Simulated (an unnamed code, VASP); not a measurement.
## WSe2 in VASP and in the unnamed code

```
W Se
1.0
     3.24813    0.00000    0.00000
    -1.62407    2.87037    0.00000
     0.00000    0.00000   31.23778
W Se
1 2
Direct
  0.33415 0.66829 0.28811
  0.66626 0.33252 0.34166
  0.66626 0.33252 0.23456
```

Change from the starting cell: uniaxial_x strain -2.0%.

Alike in both runs: task single point; functional r2SCAN; k mesh 12 × 12 × 1; no spin polarisation.

```csv
,VASP,unnamed code
version,VASP 6.6.1,unnamed code
potentials or method,"VASP PAW PBE potentials, release 64 (W_sv, Se)","plane waves, PAW"
plane-wave cutoff (eV),520,500
occupations,"gaussian, width 0.01 eV",fixed
valence electrons in the cell,26,46
```

|  | VASP | unnamed code | unnamed code less VASP |
| --- | --- | --- | --- |
| gap on the k mesh at the Fermi level (eV) | 1.77 | 1.78 | +0.002 |
| rms of the force components (eV/Å) | 0.022 | 0.000 | -0.0222 |

VASP's potentials were made for PBE, not for r2SCAN. Atom by atom the forces differ by 0.022 eV/Å (rms over components). VASP's potentials hold 26 valence electrons a cell and the unnamed code's 46, so a difference there can come from the potentials and not from the codes. The unnamed code's warnings: xc potential rough in thin density.

Neither program's run includes spin-orbit coupling.

Run times:

|  | VASP | unnamed code |
| --- | --- | --- |
| wall time | not given | 34 s |
| run on | 1 core | 2 threads |
| processor | virtual AMD Turin | AMD EPYC 7R13 (Zen 3) |
| launch command | `mpirun -np 1 vasp_std > vasp.out` | `dft run input.yaml --threads 2 --pin off --max-ram 20275MiB --backend cpu --events-out ev --progress --plain --runs-dir out` |

Each time is that of a single run on a shared host, so it is rough. A run may also have computed things that aren't shown. The unnamed code was a development build. These times show the scale of the cost.
